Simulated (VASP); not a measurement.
Input of a VASP 6.6.1 run:

Contents of INCAR:

```
PREC     = Accurate       # precision mode
ENCUT    = 500            # plane-wave cutoff, eV
EDIFF    = 1E-6           # SCF threshold, eV
ISMEAR   = 0              # smearing method
SIGMA    = 0.2            # smearing width, eV
LREAL    = F              # projectors in reciprocal space
LASPH    = T              # aspherical terms in the spheres
NELM     = 120            # most SCF steps
ALGO     = Normal         # electronic algorithm
ISIF     = 2              # what is computed and relaxed
LWAVE    = F              # write WAVECAR
LCHARG   = F              # write CHGCAR
GGA      = PE             # functional
NBANDS   = 40             # bands
GGA_COMPAT= F
```

File KPOINTS:

```
Automatic mesh
0
Gamma
  4 4 3
```

Contents of POSCAR:

```
Zr2Cl
1.0
    2.7764175398     -4.0214110084      0.0000000000
    2.7764175398      4.0214110084      0.0000000000
    0.0000000000      0.0000000000      5.5958716887
Zr Cl
4 2
Direct
    0.8760289624      0.1239710376      0.2500000000
    0.1239710376      0.8760289624      0.7500000000
    0.5000000000      0.5000000000      0.0000000000
    0.5000000000      0.5000000000      0.5000000000
    0.2234387998      0.7765612002      0.2500000000
    0.7765612002      0.2234387998      0.7500000000
```

Potentials or basis: VASP PAW PBE potentials, release 64 (Zr_sv, Cl).

Command:

```console
$ cat potpaw_PBE.64/Zr_sv/POTCAR potpaw_PBE.64/Cl/POTCAR > POTCAR
$ mpirun -np 1 vasp_std > vasp.out
```

Predict the pressure.

-0.1 GPa.

Estimate the band gap on the k mesh.

zero (bands 31 and 32 overlap by 0.35 eV).

Estimate the largest force.

0.036 eV/Å.

Stress tensor (GPa, compression positive):
```
 0.41  0.00  0.00
 0.00 -0.25  0.00
 0.00  0.00 -0.40
```

Caveat: the k points lie up to 0.37 Å⁻¹ apart.

The PBE single point behind this (6 atoms in its input) took 88 s (wall time) on one MPI rank of Intel Xeon 8481C. The host was shared with other jobs.
